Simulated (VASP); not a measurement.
# WS2 (R3m) in VASP: further runs

The runs below take WS2 through relaxation of cell and atoms, single point, relaxation of shape and atoms at fixed volume, with PBE+D3(BJ).

Everything below comes from runs of VASP 6.6.1. Logs are shortened: lines on timing, memory, paths and dates and some standing lists are left out, and cuts for length are marked.

**1. The cell of the first run**

Symmetry: R3m, No. 160, trigonal system. Conventional cell: a = 3.158 Å, b = 3.158 Å, c = 18.490 Å, α = 90.00°, β = 90.00°, γ = 120.00°. W (site symmetry 3m) has 6 S at 2.39 to 2.42 Å and 6 W at 3.16 Å within 3.2 Å. S (site symmetry 3m) has 3 W at 2.39 Å and 7 S at 3.13 to 3.16 Å within 3.2 Å. S (site symmetry 3m) has 3 W at 2.42 Å and 7 S at 3.13 to 3.16 Å within 3.2 Å.

**2. Relaxation of cell and atoms, PBE+D3(BJ)**

Contents of INCAR:

```
  PREC = Accurate
  ENCUT = 600
  EDIFF = 1E-6
  ISMEAR = 0
  SIGMA = 0.1
  LREAL = F
  LASPH = T
  NELM = 100
  ALGO = Normal
  ISIF = 3
  LWAVE = F
  LCHARG = F
  GGA = PE
  IVDW = 12
  IBRION = 2
  NSW = 100
  EDIFFG = -0.05
```

Contents of KPOINTS:

```
Automatic mesh
0
Gamma
  9 9 9
```

Contents of POSCAR:

```
WS2
1.0
    1.5790003843      0.9116362969      6.1633300000
   -1.5790003843      0.9116362969      6.1633300000
    0.0000000000     -1.8232725938      6.1633300000
W S
1 2
Direct
    0.0000000000      0.0000000000      0.0000000000
    0.7503000000      0.7503000000      0.7503000000
    0.5810000000      0.5810000000      0.5810000000
```

Potentials or basis: VASP PAW PBE potentials, release 64 (W_sv, S).

Launch:

```console
> cat potpaw_PBE.64/W_sv/POTCAR potpaw_PBE.64/S/POTCAR > POTCAR
> mpirun -np 1 vasp_std > vasp.out
```

OUTCAR:

```text
PREC = Accurate
   ENCUT = 600
   EDIFF = 1E-6
   ISMEAR = 0
   LREAL = F
   LASPH = T
   NELM = 100
   ISIF = 3
   GGA = PE
   IVDW = 12
   IBRION = 2
   NSW = 100
   EDIFFG = -0.05
 IVDW          = 12

 ion  position               nearest neighbor table
   1  0.000  0.000  0.000-   2 2.39   2 2.39   2 2.39   3 2.42   3 2.42   3 2.42
   2  0.750  0.750  0.750-   1 2.39   1 2.39   1 2.39
   3  0.581  0.581  0.581-   1 2.42   1 2.42   1 2.42

  LATTYP: Found a trigonal (rhomboedric) cell.
 ALAT       =     6.4273602389
 COS(alpha) =     0.8792939096

  Lattice vectors:

 A1 = (   1.5790003843,   0.9116362969,   6.1633300000)
 A2 = (  -1.5790003843,   0.9116362969,   6.1633300000)
 A3 = (   0.0000000000,  -1.8232725938,   6.1633300000)

Analysis of symmetry for initial positions (statically):
=====================================================================
 Subroutine PRICEL returns:
 Original cell was already a primitive cell.

 Routine SETGRP: Setting up the symmetry group for a
 trigonal (rhombohedral) supercell.

 Subroutine GETGRP returns: Found  6 space group operations
 (whereof  6 operations were pure point group operations)
 out of a pool of 12 trial point group operations.

The static configuration has the point symmetry C_3v.

Analysis of symmetry for dynamics (positions and initial velocities):
=====================================================================
 Subroutine PRICEL returns:
 Original cell was already a primitive cell.

 Routine SETGRP: Setting up the symmetry group for a
 trigonal (rhombohedral) supercell.

 Subroutine GETGRP returns: Found  6 space group operations
 (whereof  6 operations were pure point group operations)
 out of a pool of 12 trial point group operations.

The dynamic configuration has the point symmetry C_3v.

 Subroutine INISYM returns: Found  6 space group operations
 (whereof  6 operations are pure point group operations),
 and found     1 'primitive' translations

----------------------------------------------------------------------------------------

                                     Primitive cell

  volume of cell :      53.2317

  direct lattice vectors                    reciprocal lattice vectors
     1.579000384  0.911636297  6.163330000     0.316656034  0.182821447  0.054083318
    -1.579000384  0.911636297  6.163330000    -0.316656034  0.182821447  0.054083318
     0.000000000 -1.823272594  6.163330000     0.000000000 -0.365642893  0.054083318

  length of vectors
     6.427360239  6.427360239  6.427360239     0.369621064  0.369621064  0.369621064

  position of ions in fractional coordinates (direct lattice)
     0.000000000  0.000000000  0.000000000
     0.750300000  0.750300000  0.750300000
     0.581000000  0.581000000  0.581000000

  ion indices of the primitive-cell ions
   primitive index   ion index
                 1           1
                 2           2
                 3           3

----------------------------------------------------------------------------------------

 KPOINTS: Automatic mesh

Automatic generation of k-mesh.
 Grid dimensions read from file:
 generate k-points for:    9    9    9

 Generating k-lattice:

  Cartesian coordinates                     Fractional coordinates (reciprocal lattice)
     0.035184004  0.020313494  0.006009258     0.111111111 -0.000000000  0.000000000
    -0.035184004  0.020313494  0.006009258    -0.000000000  0.111111111  0.000000000
     0.000000000 -0.040626988  0.006009258     0.000000000  0.000000000  0.111111111

  Length of vectors
     0.041069007  0.041069007  0.041069007

  Shift w.r.t. Gamma in fractional coordinates (k-lattice)
     0.000000000  0.000000000  0.000000000

 Subroutine IBZKPT returns following result:
 ===========================================

 Found     85 irreducible k-points:

 Following reciprocal coordinates:
            Coordinates               Weight
  0.000000  0.000000  0.000000      1.000000
  0.111111  0.000000  0.000000      6.000000
  0.222222  0.000000  0.000000      6.000000
  0.333333  0.000000  0.000000      6.000000
  0.444444  0.000000  0.000000      6.000000
  0.111111  0.111111  0.000000      6.000000
[... 16 lines left out ...]
 -0.333333  0.333333  0.000000      6.000000
  0.444444  0.444444  0.000000      6.000000
 [... further k-points ...]
   k-points           NKPTS =     85   k-points in BZ     NKDIM =     85   number of bands    NBANDS=     17
   number of dos      NEDOS =    301   number of ions     NIONS =      3
   total plane-waves  NPLWV = 157464
   dimension x,y,z NGX =    54 NGY =   54 NGZ =   54
   dimension x,y,z NGXF=   108 NGYF=  108 NGZF=  108
   ions per type =               1   2
   NGX,Y,Z   is equivalent  to a cutoff of  13.97, 13.97, 13.97 a.u.
   NGXF,Y,Z  is equivalent  to a cutoff of  27.93, 27.93, 27.93 a.u.
 SYSTEM =  unknown system
   PREC   = accura    normal or accurate (medium, high low for compatibility)
   ISTART =      0    job   : 0-new  1-cont  2-samecut
   ICHARG =      2    charge: 1-file 2-atom 10-const
   ISPIN  =      1    spin polarized calculation?
   LNONCOLLINEAR =      F non collinear calculations
   LSORBIT =      F    spin-orbit coupling
   LASPH  =      T    aspherical Exc in radial PAW
   ENCUT  =  600.0 eV  44.10 Ry    6.64 a.u.  12.84 12.84 12.84*2*pi/ulx,y,z
   NELM   =    100;   NELMIN=  2; NELMDL= -5     # of ELM steps
   EDIFF  = 0.1E-05   stopping-criterion for ELM
   LREAL  =      F    real-space projection
   EDIFFG = -.5E-01   stopping-criterion for IOM
   NSW    =    100    number of steps for IOM
   IBRION =      2    ionic relax: 0-MD 1-quasi-New 2-CG
   NFREE  =      1    steps in history (QN), initial steepest desc. (CG)
   ISIF   =      3    stress and relaxation
   ISYM   =      2    0-nonsym 1-usesym 2-fastsym
   POTIM  = 0.5000    time-step for ionic-motion
   TEBEG  =    0.0;   TEEND  =   0.0 temperature during run
   PSTRESS=    0.0 pullay stress
   NELECT =      26.0000    total number of electrons
   NUPDOWN=      -1.0000    fix difference up-down
   EMIN   =  10.00;   EMAX   =-10.00  energy-range for DOS
   EFERMI =   0.00;   METHOD = LEGACY
   ISMEAR =     0;   SIGMA  =   0.10  broadening in eV -4-tet -1-fermi 0-gaus
   EFERMI_NEDOS =   21; number of points for ismear=-14 and -15
   IALGO  =     38    algorithm
   IMIX   =      4    mixing-type and parameters
     AMIX     =   0.40;   BMIX     =  1.00
     AMIX_MAG =   1.60;   BMIX_MAG =  1.00
  volume/ion in A,a.u.               =      17.74       119.74
  Fermi-wavevector in a.u.,A,eV,Ry     =   1.289266  2.436359 22.615688  1.662206
  Thomas-Fermi vector in A             =   2.421169
   LORBIT       =      0    0 simple, 1 ext, 2 COOP (PROOUT), +10 PAW based schemes
   GGA     = PE    functional components
   LHFCALC =     F    Hartree Fock is set to
   AEXX    =    0.0000 exact exchange contribution
   IVDW    =    12    specifies the selected vdW correction
   LEPSILON=     F    determine dielectric tensor
   LRPA    =     F    only Hartree local field effects (RPA)
 conjugate gradient relaxation of ions
 non-spin polarized calculation
 Gauss-broadening in eV      SIGMA  =   0.10
  energy-cutoff  :      600.00
  volume of cell :       53.23
 maximum number of plane-waves:      1800
 NGX is ok and might be reduce to    54
   NGX = 25   NGY = 25   NGZ = 25

--------------------------------------- Ionic step        1  -------------------------------------------

 number of electron      25.9999999 magnetization

 Free energy of the ion-electron system (eV)
  ---------------------------------------------------
  ext. energy  EPLUGINS =         0.00000000
  ---------------------------------------------------
  free energy    TOTEN  =       -23.60755124 eV

  energy without entropy =      -23.60755124  energy(sigma->0) =      -23.60755124

------------------------ aborting loop because EDIFF is reached ----------------------------------------

 Edisp (eV)   -1.28071

 E8    (eV) :    -0.5381

  FORCE on cell =-STRESS in cart. coord.  units (eV):
  Direction    XX          YY          ZZ          XY          YZ          ZX
  --------------------------------------------------------------------------------------
  -------------------------------------------------------------------------------------
  Total       0.14004     0.14004     0.27675     0.00000     0.00000    -0.00000
  in kB       4.21507     4.21507     8.32958     0.00000     0.00000    -0.00000
  external pressure =        5.59 kB  Pullay stress =        0.00 kB
[... 100 lines left out ...]
  FREE ENERGIE OF THE ION-ELECTRON SYSTEM (eV)
  ---------------------------------------------------
  free  energy   TOTEN  =       -24.8949223392 eV

  energy  without entropy=      -24.8949223392  energy(sigma->0) =      -24.89492234

[... ionic steps 4 to 8 ...]

--------------------------------------- Ionic step        9  -------------------------------------------

 number of electron      26.0000000 magnetization

------------------------ aborting loop because EDIFF is reached ----------------------------------------

 Edisp (eV)   -1.30268

 E8    (eV) :    -0.5475
[... 71 lines left out ...]
  energy  without entropy=      -24.8987971071  energy(sigma->0) =      -24.89879711

--------------------------------------- Ionic step       11  -------------------------------------------

 number of electron      26.0000000 magnetization

 Free energy of the ion-electron system (eV)
  ---------------------------------------------------
  ext. energy  EPLUGINS =         0.00000000
  ---------------------------------------------------
  free energy    TOTEN  =       -23.59175562 eV

  energy without entropy =      -23.59175562  energy(sigma->0) =      -23.59175562

 E-fermi :   8.2217     XC(G=0): -11.0905

 val. band max:        7.7808386170   @ k =   0.4444   0.4444   0.4444
 cond. band min:       8.8421302527   @ k =  -0.2222   0.1111   0.0000
 fundamental gap:      1.0612916357
 Fermi energy:         8.2217333396

 k-point     1 :       0.0000    0.0000    0.0000
  band No.  band energies     occupation
      1     -66.9061      2.00000
      2     -31.1625      2.00000
      3     -30.9854      2.00000
      4     -30.9854      2.00000
      5      -7.9301      2.00000
      6      -5.8826      2.00000
[... 9 lines left out ...]
     16      10.2367      0.00000
     17      10.2367      0.00000
[... 443 lines left out ...]
      1     -66.8880      2.00000
      2     -31.3325      2.00000
      3     -31.0979      2.00000
      4     -31.0675      2.00000
      5      -5.6407      2.00000
      6      -5.4353      2.00000
[... 9 lines left out ...]
     16      10.9490      0.00000
     17      12.0804      0.00000

 [... further k-points ...]

------------------------ aborting loop because EDIFF is reached ----------------------------------------

 Edisp (eV)   -1.30756

 E8    (eV) :    -0.5496

  FORCE on cell =-STRESS in cart. coord.  units (eV):
  Direction    XX          YY          ZZ          XY          YZ          ZX
  --------------------------------------------------------------------------------------
  -------------------------------------------------------------------------------------
  Total      -0.08355    -0.08355    -0.12173     0.00000    -0.00000     0.00000
  in kB      -2.56258    -2.56258    -3.73337     0.00000    -0.00000     0.00000
  external pressure =       -2.95 kB  Pullay stress =        0.00 kB
[... 18 lines left out ...]
  FREE ENERGIE OF THE ION-ELECTRON SYSTEM (eV)
  ---------------------------------------------------
  free  energy   TOTEN  =       -24.8993146101 eV

  energy  without entropy=      -24.8993146101  energy(sigma->0) =      -24.89931461

 reached required accuracy - stopping structural energy minimisation
```

Run time: 22 min. Hardware: 1 thread of Intel Xeon 6975P-C (Granite Rapids), shared host; peak memory 0.47 GiB.

What came out:

```
Free energy                            : -24.8993 eV
Relaxed volume                         : 17.41 Å³/atom
Relaxed cell                           : a = 6.315 Å, b = 6.315 Å, c = 6.315 Å, α = 28.97°, β = 28.97°, γ = 28.97°
Space group after relaxing (to 0.05 Å) : R3m (No. 160)
Energy gained by relaxing              : 3.7 meV/atom
Ionic steps                            : 11
Pressure after relaxing                : -0.3 GPa
Largest force after relaxing           : 0.044 eV/Å
Band gap on the k mesh                 : 1.06 eV, indirect (least direct gap 1.92 eV)
Dispersion energy per atom             : -0.436 eV
```

Forces on the atoms (eV/Å):
```
W    0.000  0.000  0.015
S    0.000  0.000 -0.044
S    0.000  0.000  0.029
```

Step by step:
| step | energy change (eV) | largest force (eV/Å) | pressure (GPa) | volume (Å³) |
| --- | --- | --- | --- | --- |
| 1 | 0.0000 | 0.6095 | 0.56 | 53.23 |
| 2 | 0.0073 | 0.8154 | -1.96 | 53.71 |
| 3 | -0.0067 | 0.0520 | -0.53 | 53.42 |
| 4 | -0.0072 | 0.1775 | 0.40 | 53.05 |
| 5 | -0.0073 | 0.1432 | 0.17 | 53.14 |
| 6 | -0.0080 | 0.1137 | 0.12 | 53.02 |
| 7 | -0.0094 | 0.0260 | 0.19 | 52.66 |
| 8 | -0.0088 | 0.1469 | 0.27 | 51.94 |
| 9 | -0.0097 | 0.0340 | 0.22 | 52.40 |
| 10 | -0.0105 | 0.0330 | 0.03 | 52.35 |
| 11 | -0.0111 | 0.0443 | -0.30 | 52.24 |

Final structure:
```
W S
1.0
     1.57939    0.91186    6.04554
    -1.57939    0.91186    6.04554
     0.00000   -1.82372    6.04554
W S
1 2
Direct
  0.99933 0.99933 0.99933
  0.75278 0.75278 0.75278
  0.57919 0.57919 0.57919
```

Levels at points of the mesh, in eV from the valence-band top:
```tsv
k point	band 11	band 12	band 13	band 14	band 15	band 16
(0.00, 0.00, 0.00)	-2.31	-1.41	-1.31	2.15	2.15	2.46
```

Caveat: spin-orbit coupling is left out, which moves the levels of the heavy elements; the relaxation stopped at a loose force limit of 0.05 eV/Å, so its end isn't a converged minimum.

**3. Single point, PBE+D3(BJ) (volume scaled by 0.88, then relaxed in part)**

Contents of INCAR:

```
SYSTEM = WS2
ALGO     = Normal         ! electronic algorithm
EDIFF    = 1E-7           ! SCF threshold, eV
ENCUT    = 520            ! plane-wave cutoff, eV
GGA      = PE             ! functional
ISIF     = 2              ! what is computed and relaxed
ISMEAR   = 0              ! smearing method
IVDW     = 12             ! dispersion correction
LASPH    = .TRUE.         ! aspherical terms in the spheres
LCHARG   = .FALSE.        ! write CHGCAR
LREAL    = .FALSE.        ! projectors in reciprocal space
LWAVE    = .FALSE.        ! write WAVECAR
NBANDS   = 20             ! bands
NELM     = 100            ! most SCF steps
PREC     = Accurate       ! precision mode
SIGMA    = 0.02           ! smearing width, eV
```

Contents of KPOINTS:

```
k-points
0
G
  12 12 12
  0 0 0
```

Contents of POSCAR:

```
WS2
1.0
    1.5422665411      0.8904280027      5.5679573571
   -1.5422665411      0.8904280027      5.5679573571
    0.0000000000     -1.7808560054      5.5679573571
W S
1 2
Direct
    0.0005721392      0.0005721392      0.0005721392
    0.2397715929      0.2397715929      0.2397715929
    0.4283562678      0.4283562678      0.4283562678
```

Potentials or basis: VASP PAW PBE potentials, release 64 (W_sv, S).

Launch:

```console
> cat potpaw_PBE.64/W_sv/POTCAR potpaw_PBE.64/S/POTCAR > POTCAR
> mpirun -np 1 vasp_std > vasp.out
```

Wall time 7.3 min (1 thread of Intel Xeon Platinum 8259CL at 2.50GHz (Skylake/Cascade Lake), shared host); peak memory 0.42 GiB.

Results (log left out):

- Free energy: -24.7140 eV
- Pressure: 11.4 GPa
- Band gap on the k mesh: 0.45 eV, indirect (least direct gap 1.74 eV)
- Dispersion energy per atom: -0.501 eV

Levels at points of the mesh, in eV from the valence-band top:
```csv
k point,band 9,band 10,band 11,band 12,band 13,band 14,band 15,band 16,band 17,band 18
"(0.00, 0.00, 0.00)",-3.91,-2.71,-2.71,-2.03,-0.95,1.73,1.73,2.33,2.33,4.77
"(0.50, 0.00, 0.00)",-5.97,-4.80,-2.97,-2.31,-1.95,2.23,2.25,3.05,3.57,4.58
"(0.50, 0.50, 0.00)",-5.61,-4.48,-4.05,-2.69,-2.07,2.13,2.41,3.06,4.48,4.97
"(0.50, 0.50, 0.50)",-3.98,-3.98,-2.56,-2.56,0.00,1.74,1.74,2.15,2.15,4.87
```

Caveat: the cell differs from its parent crystal (volume scaled by 0.88, then relaxed in part); spin-orbit coupling is left out, which moves the levels of the heavy elements. A k mesh can miss the band edges.

**4. Relaxation of shape and atoms at fixed volume, PBE+D3(BJ) (volume scaled by 0.88)**

Contents of INCAR:

```
PREC = Accurate ; ENCUT = 600
EDIFF = 1E-6 ; ISMEAR = 0
SIGMA = 0.02 ; LREAL = False
LASPH = True ; NELM = 100
ALGO = Normal ; ISIF = 4
LWAVE = False ; LCHARG = False
GGA = PE ; IVDW = 12
IBRION = 2 ; NSW = 50
EDIFFG = -0.01
```

Contents of KPOINTS:

```
regular mesh
0
Gamma
  12 12 12
```

Contents of POSCAR:

```
WS2
1.0
    1.5366561335      0.8871888323      5.6086893550
   -1.5366561335      0.8871888323      5.6086893550
    0.0000000000     -1.7743776647      5.6086893550
W S
1 2
Direct
    0.0006018883      0.0006018883      0.0006018883
    0.2415276178      0.2415276178      0.2415276178
    0.4265704938      0.4265704938      0.4265704938
```

Launch:

```console
> cat potpaw_PBE.64/W_sv/POTCAR potpaw_PBE.64/S/POTCAR > POTCAR
> mpirun -np 1 vasp_std > vasp.out
```

It took 26 min on 1 thread of Intel Xeon Platinum 8259CL at 2.50GHz (Skylake/Cascade Lake), shared host; peak memory 0.46 GiB.

It converged, with:

```yaml
Free_energy: -24.7151 eV
Energy_gained_by_relaxing: 5.6 meV/atom
Ionic_steps: 8
Pressure_after_relaxing: 11.4 GPa
Band_gap_on_the_k_mesh: 0.45 eV, indirect (least direct gap 1.74 eV)
Dispersion_energy_per_atom: -0.501 eV
```

The path:
```tsv
step	energy change (eV)	largest force (eV/Å)	pressure (GPa)	volume (Å³)
1	0.0000	0.6108	14.98	45.88
2	-0.0117	0.1759	11.16	45.88
3	-0.0134	0.0424	12.13	45.88
4	-0.0166	0.0209	11.65	45.88
5	-0.0169	0.0268	11.47	45.88
6	-0.0169	0.0282	11.46	45.88
7	-0.0169	0.0449	11.42	45.88
8	-0.0169	0.0010	11.44	45.88
```

Final structure:
```yaml
crystal:
  lattice:
    - [1.54224, 0.89041, 5.56818]
    - [-1.54224, 0.89041, 5.56818]
    - [0.00000, -1.78082, 5.56818]
  atoms:
    - { symbol: W, position: [0.00057, 0.00057, 0.00057] }
    - { symbol: S, position: [0.23978, 0.23978, 0.23978] }
    - { symbol: S, position: [0.42835, 0.42835, 0.42835] }
```

Levels at points of the mesh, in eV from the valence-band top:
```tsv
k point	band 9	band 10	band 11	band 12	band 13	band 14	band 15	band 16	band 17
(0.00, 0.00, 0.00)	-3.91	-2.71	-2.71	-2.03	-0.95	1.73	1.73	2.33	2.33
(0.50, 0.00, 0.00)	-5.97	-4.80	-2.97	-2.31	-1.95	2.23	2.25	3.05	3.57
(0.50, 0.50, 0.00)	-5.61	-4.48	-4.05	-2.69	-2.07	2.13	2.41	3.06	4.48
(0.50, 0.50, 0.50)	-3.98	-3.98	-2.56	-2.56	0.00	1.74	1.74	2.15	2.15
```

Caveat: the cell differs from its parent crystal (volume scaled by 0.88); spin-orbit coupling is left out, which moves the levels of the heavy elements.

**5. The runs side by side**

```csv
task,cell,k mesh,cutoff (eV),smearing,gap on the mesh (eV),pressure (GPa)
relaxation of cell and atoms,"relaxed from a = 6.427 Å, angles 28.4°, 3 atoms",9 × 9 × 9,600,gaussian 0.1 eV,1.06,-0.3
single point,"a = 5.846 Å, angles 30.6°, 3 atoms",12 × 12 × 12,520,gaussian 0.02 eV,0.45,11.4
relaxation of shape and atoms at fixed volume,"relaxed from a = 5.883 Å, angles 30.3°, 3 atoms",12 × 12 × 12,600,gaussian 0.02 eV,0.45,11.4
```

Alike in all rows: level PBE+D3(BJ); potentials or basis VASP PAW PBE potentials, release 64 (W_sv, S); no spin polarisation.

Caveats: spin-orbit coupling is left out, which moves the levels of the heavy elements; the relaxation stopped at a loose force limit of 0.05 eV/Å, so its end isn't a converged minimum (some runs).

Total energies depend on the potentials used, so only differences within one code and one set of settings carry meaning.
